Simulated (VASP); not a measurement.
# FePb (P4/mmm) in VASP: notebook

FePb is run at these levels: PBE, LDA; tasks: single point.

All numbers are computed with VASP 6.6.1; they aren't measurements. Logs are shortened: lines on timing, memory, paths and dates and some standing lists are left out, and cuts for length are marked.

### 1 The cell of the first run

The structure is tetragonal, space group P4/mmm (No. 123). The conventional cell has a = 3.200 Å, b = 3.200 Å, c = 4.100 Å, α = 90.00°, β = 90.00°, γ = 90.00°. Within 4.2 Å of Fe (site symmetry 4/mmm) lie 8 Pb at 3.05 Å and 6 Fe at 3.20 to 4.10 Å. Within 4.2 Å of Pb (site symmetry 4/mmm) lie 8 Fe at 3.05 Å and 6 Pb at 3.20 to 4.10 Å.

### 2 Single point, PBE

INCAR

```
PREC = Accurate ; ENCUT = 520
EDIFF = 1E-7 ; ISMEAR = -1
SIGMA = 0.1 ; LREAL = F
LASPH = T ; NELM = 100
ALGO = Normal ; ISIF = 2
LWAVE = F ; LCHARG = F
GGA = PE ; NBANDS = 18
```

KPOINTS

```
regular mesh
0
Gamma
  8 8 6
```

POSCAR

```
FePb
1.0
    3.2000000000      0.0000000000      0.0000000000
    0.0000000000      3.2000000000      0.0000000000
    0.0000000000      0.0000000000      4.1000000000
Fe Pb
1 1
Direct
    0.0000000000      0.0000000000      0.0000000000
    0.5000000000      0.5000000000      0.5000000000
```

Potentials or basis: VASP PAW PBE potentials, release 64 (Fe, Pb_d).

Run with:

```
cat potpaw_PBE.64/Fe/POTCAR potpaw_PBE.64/Pb_d/POTCAR > POTCAR
mpirun -np 1 vasp_std > vasp.out
```

OUTCAR:

```text
PREC = Accurate
   ENCUT = 520
   EDIFF = 1E-7
   ISMEAR = -1
   LREAL = F
   LASPH = T
   NELM = 100
   ISIF = 2
   GGA = PE

 ion  position               nearest neighbor table
   1  0.000  0.000  0.000-   2 3.05   2 3.05   2 3.05   2 3.05   2 3.05   2 3.05   2 3.05   2 3.05

   2  0.500  0.500  0.500-   1 3.05   1 3.05   1 3.05   1 3.05   1 3.05   1 3.05   1 3.05   1 3.05

  LATTYP: Found a simple tetragonal cell.
 ALAT       =     3.2000000000
 C/A-ratio  =     1.2812500000

  Lattice vectors:

 A1 = (   3.2000000000,   0.0000000000,   0.0000000000)
 A2 = (   0.0000000000,   3.2000000000,   0.0000000000)
 A3 = (   0.0000000000,   0.0000000000,   4.1000000000)

Analysis of symmetry for initial positions (statically):
=====================================================================
 Subroutine PRICEL returns:
 Original cell was already a primitive cell.

 Routine SETGRP: Setting up the symmetry group for a
 simple tetragonal supercell.

 Subroutine GETGRP returns: Found 16 space group operations
 (whereof 16 operations were pure point group operations)
 out of a pool of 16 trial point group operations.

The static configuration has the point symmetry D_4h.

Analysis of symmetry for dynamics (positions and initial velocities):
=====================================================================
 Subroutine PRICEL returns:
 Original cell was already a primitive cell.

 Routine SETGRP: Setting up the symmetry group for a
 simple tetragonal supercell.

 Subroutine GETGRP returns: Found 16 space group operations
 (whereof 16 operations were pure point group operations)
 out of a pool of 16 trial point group operations.

The dynamic configuration has the point symmetry D_4h.

 Subroutine INISYM returns: Found 16 space group operations
 (whereof 16 operations are pure point group operations),
 and found     1 'primitive' translations

----------------------------------------------------------------------------------------

                                     Primitive cell

  volume of cell :      41.9840

  direct lattice vectors                    reciprocal lattice vectors
     3.200000000  0.000000000  0.000000000     0.312500000  0.000000000  0.000000000
     0.000000000  3.200000000  0.000000000     0.000000000  0.312500000  0.000000000
     0.000000000  0.000000000  4.100000000     0.000000000  0.000000000  0.243902439

  length of vectors
     3.200000000  3.200000000  4.100000000     0.312500000  0.312500000  0.243902439

[... 73 lines left out ...]
   ICHARG =      2    charge: 1-file 2-atom 10-const
   ISPIN  =      1    spin polarized calculation?
   LNONCOLLINEAR =      F non collinear calculations
   LSORBIT =      F    spin-orbit coupling
   LASPH  =      T    aspherical Exc in radial PAW
   ENCUT  =  520.0 eV  38.22 Ry    6.18 a.u.   5.95  5.95  7.62*2*pi/ulx,y,z
   NELM   =    100;   NELMIN=  2; NELMDL= -5     # of ELM steps
   EDIFF  = 0.1E-06   stopping-criterion for ELM
   LREAL  =      F    real-space projection
   EDIFFG = 0.1E-05   stopping-criterion for IOM
   NSW    =      0    number of steps for IOM
   IBRION =     -1    ionic relax: 0-MD 1-quasi-New 2-CG
   NFREE  =      0    steps in history (QN), initial steepest desc. (CG)
   ISIF   =      2    stress and relaxation
   ISYM   =      2    0-nonsym 1-usesym 2-fastsym
   POTIM  = 0.5000    time-step for ionic-motion
   TEBEG  =    0.0;   TEEND  =   0.0 temperature during run
   PSTRESS=    0.0 pullay stress
   NELECT =      22.0000    total number of electrons
   NUPDOWN=      -1.0000    fix difference up-down
   EMIN   =  10.00;   EMAX   =-10.00  energy-range for DOS
   EFERMI =   0.00;   METHOD = LEGACY
   ISMEAR =    -1;   SIGMA  =   0.10  broadening in eV -4-tet -1-fermi 0-gaus
   EFERMI_NEDOS =   21; number of points for ismear=-14 and -15
   IALGO  =     38    algorithm
   IMIX   =      4    mixing-type and parameters
     AMIX     =   0.40;   BMIX     =  1.00
     AMIX_MAG =   1.60;   BMIX_MAG =  1.00
  volume/ion in A,a.u.               =      20.99       141.66
  Fermi-wavevector in a.u.,A,eV,Ry     =   1.319839  2.494135 23.701026  1.741976
  Thomas-Fermi vector in A             =   2.449709
   LORBIT       =      0    0 simple, 1 ext, 2 COOP (PROOUT), +10 PAW based schemes
   GGA     = PE    functional components
   LHFCALC =     F    Hartree Fock is set to
   AEXX    =    0.0000 exact exchange contribution
   IVDW    =     0    specifies the selected vdW correction
   LEPSILON=     F    determine dielectric tensor
   LRPA    =     F    only Hartree local field effects (RPA)
 non-spin polarized calculation
  energy-cutoff  :      520.00
  volume of cell :       41.98
 maximum number of plane-waves:      1155
 NGX is ok and might be reduce to    24
   NGX = 11   NGY = 11   NGZ = 15

 number of electron      22.0000010 magnetization

 Free energy of the ion-electron system (eV)
  ---------------------------------------------------
  ext. energy  EPLUGINS =         0.00000000
  ---------------------------------------------------
  free energy    TOTEN  =        -9.61192393 eV

  energy without entropy =       -9.43976589  energy(sigma->0) =       -9.52584491

 E-fermi :   6.6275     XC(G=0): -11.0898

 val. band max:        6.6230526376   @ k =   0.3750   0.2500   0.5000
 cond. band min:       6.6285622005   @ k =   0.5000   0.5000   0.0000
 fundamental gap:      0.0055095628
 Fermi energy:         6.6275053693

 k-point     1 :       0.0000    0.0000    0.0000
  band No.  band energies     occupation
      1     -10.5556      2.00000
      2     -10.2480      2.00000
      3      -9.9614      2.00000
      4      -9.9614      2.00000
      5      -9.9343      2.00000
      6      -4.6905      2.00000
[... 481 lines left out ...]
      5      -9.8774      2.00000
      6      -1.5147      2.00000
[... 10 lines left out ...]
     17      14.8925      0.00000
     18      16.2049      0.00000

 [... further k-points ...]
[... 5 lines left out ...]
  --------------------------------------------------------------------------------------
  -------------------------------------------------------------------------------------
  Total       -2.0714629     -2.0714629     -4.1808545      0.0000000      0.0000000     -0.0000000
  in kB      -79.0503750    -79.0503750   -159.5481681      0.0000000      0.0000000     -0.0000000
  external PRESSURE =    -105.8829727 kB  Pullay stress =       0.0000000 kB

 VOLUME and BASIS-vectors are now :
 -----------------------------------------------------------------------------
  energy-cutoff  :      520.00
  volume of cell :       41.98
      direct lattice vectors                 reciprocal lattice vectors
     3.200000000  0.000000000  0.000000000     0.312500000  0.000000000  0.000000000
     0.000000000  3.200000000  0.000000000     0.000000000  0.312500000  0.000000000
     0.000000000  0.000000000  4.100000000     0.000000000  0.000000000  0.243902439

 POSITION                                       TOTAL-FORCE (eV/Angst)
 -----------------------------------------------------------------------------------
      0.00000      0.00000      0.00000         0.000000      0.000000      0.000000
      1.60000      1.60000      2.05000         0.000000      0.000000      0.000000
 -----------------------------------------------------------------------------------
    total drift:                                0.000000      0.000000     -0.000000

  FREE ENERGIE OF THE ION-ELECTRON SYSTEM (eV)
  ---------------------------------------------------
  free  energy   TOTEN  =        -9.6119239272 eV

  energy  without entropy=       -9.4397658882  energy(sigma->0) =       -9.52584491
```

OSZICAR:

```text
N       E                     dE             d eps       ncg     rms          rms(c)
DAV:   1     0.185425208393E+03    0.18543E+03   -0.11055E+04  2176   0.151E+03
DAV:   2    -0.456054679569E+00   -0.18588E+03   -0.18040E+03  2162   0.338E+02
DAV:   3    -0.102511564837E+02   -0.97951E+01   -0.96482E+01  2544   0.974E+01
DAV:   4    -0.104854494737E+02   -0.23429E+00   -0.23414E+00  2606   0.161E+01
DAV:   5    -0.104947929100E+02   -0.93434E-02   -0.93430E-02  2740   0.301E+00    0.876E+00
DAV:   6    -0.143623626053E+02   -0.38676E+01   -0.36551E+01  2402   0.531E+01    0.227E+01
DAV:   7    -0.961009636383E+01    0.47523E+01   -0.24599E+01  2298   0.407E+01    0.995E-01
DAV:   8    -0.961639002727E+01   -0.62937E-02   -0.25341E-01  2372   0.365E+00    0.703E-01
DAV:   9    -0.961216907864E+01    0.42209E-02   -0.21909E-02  3098   0.143E+00    0.230E-01
DAV:  10    -0.961191822892E+01    0.25085E-03   -0.99665E-04  2630   0.315E-01    0.694E-02
DAV:  11    -0.961192569279E+01   -0.74639E-05   -0.10077E-04  2768   0.991E-02    0.253E-02
DAV:  12    -0.961192450674E+01    0.11860E-05   -0.17217E-05  3104   0.339E-02    0.137E-02
DAV:  13    -0.961192446307E+01    0.43677E-07   -0.28664E-06  3096   0.194E-02    0.429E-03
DAV:  14    -0.961192413121E+01    0.33186E-06   -0.29609E-07  1964   0.629E-03    0.128E-03
DAV:  15    -0.961192394110E+01    0.19010E-06   -0.72387E-08  1332   0.224E-03    0.248E-04
DAV:  16    -0.961192392720E+01    0.13907E-07   -0.67617E-09  1192   0.938E-04
   1 F= -.96119239E+01 E0= -.95258449E+01  d E =-.172158E+00
```

stdout:

```text
POSCAR found type information on POSCAR FePb
 POSCAR found :  2 types and       2 ions
 scaLAPACK will be used
 LDA part: xc-table for (Slater+PW92), standard interpolation
 POSCAR, INCAR and KPOINTS ok, starting setup
 FFT: planning ... GRIDC
 FFT: planning ... GRID_SOFT
 FFT: planning ... GRID
 WAVECAR not read
 entering main loop
```

Wall time 25 s (1 thread of Intel Xeon Platinum 8259CL at 2.50GHz (Skylake/Cascade Lake), shared host); peak memory 0.18 GiB.

Results:

* Free energy: -9.6119 eV
* Pressure: -10.6 GPa
* Band gap on the k mesh: zero (bands 11 and 12 overlap by 0.58 eV)

Stress tensor (GPa, compression positive):
```
 -7.91   0.00   0.00
  0.00  -7.91   0.00
  0.00   0.00 -15.95
```

Levels at points of the mesh, in eV from the Fermi level:
| k point | band 8 | band 9 | band 10 | band 11 | band 12 | band 13 | band 14 | band 15 |
| --- | --- | --- | --- | --- | --- | --- | --- | --- |
| (0.00, 0.00, 0.00) | -1.12 | -0.67 | -0.12 | -0.12 | 0.10 | 2.55 | 4.67 | 4.67 |
| (0.50, 0.00, 0.00) | -1.61 | -1.00 | -0.44 | -0.13 | 0.59 | 4.46 | 4.69 | 5.88 |
| (0.50, 0.50, 0.00) | -2.27 | -0.81 | -0.62 | -0.62 | 0.00 | 0.41 | 2.89 | 5.01 |
| (0.00, 0.00, 0.50) | -1.14 | -0.47 | -0.47 | -0.42 | 0.09 | 6.80 | 6.80 | 8.80 |
| (0.50, 0.00, 0.50) | -2.41 | -1.42 | -0.27 | -0.14 | -0.13 | 0.26 | 1.58 | 8.63 |
| (0.50, 0.50, 0.50) | -2.73 | -2.26 | -0.11 | 0.41 | 1.85 | 1.85 | 3.09 | 3.09 |

Caveat: the cell stands under tension; spin-orbit coupling is left out, which moves the levels of the heavy elements; the run has no spin polarisation. Spin polarisation is off, so any magnetic state and its effect on volume and gap are missing.

### 3 Single point, LDA

INCAR

```
PREC = Accurate
ENCUT = 520
EDIFF = 1E-6
ISMEAR = -1
SIGMA = 0.1
LREAL = False
LASPH = True
NELM = 100
ALGO = Normal
ISIF = 2
LWAVE = False
LCHARG = True
LELF = True
LVHAR = True
NBANDS = 18
```

KPOINTS is that of step 2.

POSCAR is that of step 2.

Potentials or basis: VASP PAW LDA potentials, release 64 (Fe, Pb_d).

Run with:

```
cat potpaw_LDA.64/Fe/POTCAR potpaw_LDA.64/Pb_d/POTCAR > POTCAR
mpirun -np 1 vasp_std > vasp.out
```

OUTCAR:

```text
PREC = Accurate
   ENCUT = 520
   EDIFF = 1E-6
   ISMEAR = -1
   LREAL = False
   LASPH = True
   NELM = 100
   ISIF = 2

 ion  position               nearest neighbor table
   1  0.000  0.000  0.000-   2 3.05   2 3.05   2 3.05   2 3.05   2 3.05   2 3.05   2 3.05   2 3.05

   2  0.500  0.500  0.500-   1 3.05   1 3.05   1 3.05   1 3.05   1 3.05   1 3.05   1 3.05   1 3.05

  LATTYP: Found a simple tetragonal cell.
 ALAT       =     3.2000000000
 C/A-ratio  =     1.2812500000

  Lattice vectors:

[... 191 lines left out ...]
      5     -10.1134      2.00000
      6      -4.9478      2.00000
[... 481 lines left out ...]
      5     -10.0575      2.00000
      6      -1.7857      2.00000
[... 10 lines left out ...]
     17      14.6288      0.00000
     18      15.9859      0.00000

 [... further k-points ...]
[... 5 lines left out ...]
  --------------------------------------------------------------------------------------
  -------------------------------------------------------------------------------------
  Total       -3.8197258     -3.8197258     -5.9090617      0.0000000      0.0000000      0.0000000
  in kB     -145.7669147   -145.7669147   -225.4993491      0.0000000      0.0000000      0.0000000
  external PRESSURE =    -172.3443929 kB  Pullay stress =       0.0000000 kB

 VOLUME and BASIS-vectors are now :
 -----------------------------------------------------------------------------
  energy-cutoff  :      520.00
  volume of cell :       41.98
      direct lattice vectors                 reciprocal lattice vectors
     3.200000000  0.000000000  0.000000000     0.312500000  0.000000000  0.000000000
     0.000000000  3.200000000  0.000000000     0.000000000  0.312500000  0.000000000
     0.000000000  0.000000000  4.100000000     0.000000000  0.000000000  0.243902439

 POSITION                                       TOTAL-FORCE (eV/Angst)
 -----------------------------------------------------------------------------------
      0.00000      0.00000      0.00000         0.000000      0.000000      0.000000
      1.60000      1.60000      2.05000         0.000000      0.000000      0.000000
 -----------------------------------------------------------------------------------
    total drift:                                0.000000      0.000000     -0.000000

  FREE ENERGIE OF THE ION-ELECTRON SYSTEM (eV)
  ---------------------------------------------------
  free  energy   TOTEN  =       -11.1765271755 eV

  energy  without entropy=      -11.0035286676  energy(sigma->0) =      -11.09002792
```

OSZICAR:

```text
N       E                     dE             d eps       ncg     rms          rms(c)
DAV:   1     0.185769050329E+03    0.18577E+03   -0.11002E+04  2176   0.152E+03
DAV:   2    -0.187692304586E+01   -0.18765E+03   -0.18214E+03  2162   0.339E+02
DAV:   3    -0.118436983621E+02   -0.99668E+01   -0.98136E+01  2514   0.991E+01
DAV:   4    -0.120917101679E+02   -0.24801E+00   -0.24783E+00  2626   0.167E+01
DAV:   5    -0.121015315440E+02   -0.98214E-02   -0.98209E-02  2726   0.307E+00    0.885E+00
DAV:   6    -0.161090957081E+02   -0.40076E+01   -0.37867E+01  2400   0.569E+01    0.232E+01
DAV:   7    -0.111789876511E+02    0.49301E+01   -0.25815E+01  2304   0.434E+01    0.101E+00
DAV:   8    -0.111829946079E+02   -0.40070E-02   -0.27892E-01  2380   0.380E+00    0.703E-01
DAV:   9    -0.111772715445E+02    0.57231E-02   -0.21388E-02  3184   0.132E+00    0.250E-01
DAV:  10    -0.111766250818E+02    0.64646E-03   -0.93853E-04  2692   0.288E-01    0.102E-01
DAV:  11    -0.111765319742E+02    0.93108E-04   -0.13025E-04  2948   0.125E-01    0.353E-02
DAV:  12    -0.111765278076E+02    0.41666E-05   -0.10103E-05  2760   0.283E-02    0.167E-02
DAV:  13    -0.111765271755E+02    0.63214E-06   -0.14793E-06  1324   0.163E-02
   1 F= -.11176527E+02 E0= -.11090028E+02  d E =-.172999E+00
```

stdout:

```text
POSCAR found type information on POSCAR FePb
 POSCAR found :  2 types and       2 ions
 scaLAPACK will be used
 LDA part: xc-table for (Slater(with rela. corr.)+CA(PZ))
 , standard interpolation
 POSCAR, INCAR and KPOINTS ok, starting setup
 FFT: planning ... GRIDC
 FFT: planning ... GRID_SOFT
 FFT: planning ... GRID
 WAVECAR not read
 entering main loop
```

It took 21 s on 1 thread of Intel Xeon Platinum 8259CL at 2.50GHz (Skylake/Cascade Lake), shared host; peak memory 0.17 GiB.

Results:

* Free energy: -11.1765 eV
* Pressure: -17.2 GPa
* Band gap on the k mesh: zero (bands 11 and 12 overlap by 0.55 eV)

Levels at points of the mesh, in eV from the Fermi level:
| k point | band 7 | band 8 | band 9 | band 10 | band 11 | band 12 | band 13 | band 14 | band 15 | band 16 |
| --- | --- | --- | --- | --- | --- | --- | --- | --- | --- | --- |
| (0.00, 0.00, 0.00) | -1.31 | -1.14 | -0.66 | -0.13 | -0.13 | 0.11 | 2.54 | 4.63 | 4.63 | 9.40 |
| (0.50, 0.00, 0.00) | -5.18 | -1.62 | -1.01 | -0.43 | -0.14 | 0.57 | 4.46 | 4.74 | 5.92 | 6.27 |
| (0.50, 0.50, 0.00) | -2.26 | -2.26 | -0.79 | -0.62 | -0.62 | 0.01 | 0.37 | 2.90 | 4.96 | 7.36 |
| (0.00, 0.00, 0.50) | -5.57 | -1.17 | -0.48 | -0.48 | -0.42 | 0.10 | 6.77 | 6.77 | 8.86 | 10.27 |
| (0.50, 0.00, 0.50) | -3.72 | -2.38 | -1.42 | -0.26 | -0.14 | -0.13 | 0.25 | 1.57 | 8.55 | 10.82 |
| (0.50, 0.50, 0.50) | -2.73 | -2.73 | -2.25 | -0.11 | 0.38 | 1.85 | 1.85 | 3.15 | 3.15 | 3.39 |

Caveat: the cell stands under tension; spin-orbit coupling is left out, which moves the levels of the heavy elements; the run has no spin polarisation. Spin polarisation is off, so any magnetic state and its effect on volume and gap are missing.
